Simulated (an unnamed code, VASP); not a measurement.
## Two plane-wave programs on CsEu

INCAR

```
SYSTEM = CsEu
  ALGO = Normal
  EDIFF = 1E-6
  ENCUT = 520
  GGA = PE
  ISIF = 2
  ISMEAR = -1
  ISPIN = 2
  LASPH = .True.
  LCHARG = .False.
  LMAXMIX = 6
  LORBIT = 11
  LREAL = .False.
  LWAVE = .False.
  MAGMOM = -3.75 0
  NBANDS = 24
  NELM = 150
  PREC = Accurate
  SIGMA = 0.05
```

Contents of KPOINTS:

```
k-points
0
Gamma
  7 7 4
  0 0 0
```

POSCAR

```
CsEu
1.0
    4.4644198847      0.0000000000      0.0000000000
   -2.2322099423      3.8663010333      0.0000000000
    0.0000000000      0.0000000000      8.0086310000
Eu Cs
1 1
Direct
    0.6666666667      0.3333333333      0.0000000000
    0.0000000000      0.0000000000      0.5000000000
```

The input input.yaml:

```yaml
crystal:
  lattice:
    - [4.4644198847, 0.0, 0.0]
    - [-2.2322099423, 3.8663010333, 0.0]
    - [0.0, 0.0, 8.008631]
  atoms:
    - { symbol: Eu, position: [0.6666666667, 0.3333333333, 0.0], spin: -3.75 }
    - { symbol: Cs, position: [0.0, 0.0, 0.5] }
hamiltonian:
  xc: pbe
  pseudopotentials: { kind: paw }
magnetization:
  spin_polarized: true
kpoints:
  mp_grid: { grid: [7, 7, 4] }
scf:
  occupations: { method: fermi_dirac, width: 0.05 }
output:
  forces: true
  stress: true
  eigenvalues: true
```

Alike in both runs: task single point; functional PBE; k mesh 7 × 7 × 4; occupations fermi-dirac, width 0.05 eV; collinear spin.

|  | VASP | unnamed code |
| --- | --- | --- |
| version | VASP 6.6.1 | unnamed code |
| potentials or method | VASP PAW PBE potentials, release 64 (Eu, Cs_sv) | unnamed-code PAW |
| plane-wave cutoff (eV) | 520 | 420 |
| valence electrons in the cell | 26 | 26 |

|  | VASP | unnamed code | unnamed code less VASP |
| --- | --- | --- | --- |
| gap on the k mesh at the Fermi level (eV) | none | none | - |
| pressure (GPa) | -0.3 | -0.2 | +0.08 |
| traceless stress, the component that is largest in VASP (GPa) | 0.05 | 0.03 | -0.021 |
| net moment per atom (μB) | 3.86 | 3.86 | +0.001 |
| size of the moment on the site where the two differ most (μB) | 6.77 | 7.22 | +0.457 |

Site moments also hang on the region over which each program counts them. A gap of «none» marks a metal or a gap that the smearing closes.

Neither program's run includes spin-orbit coupling.

Cost of the runs:

|  | VASP | unnamed code |
| --- | --- | --- |
| wall time | not given | 13 s |
| run on | 1 core | 2 threads |
| processor | virtual AMD Turin | Arm Neoverse V1 |
| launch command | `mpirun -np 1 vasp_std > vasp.out` | `dft run input.yaml --threads 2 --pin off --max-ram 5632MiB --backend cpu --events-out ev --progress --plain --runs-dir out` |

Each time is that of a single run on a shared host, so it is rough. A time includes anything else that the run computed. The unnamed code was a development build.
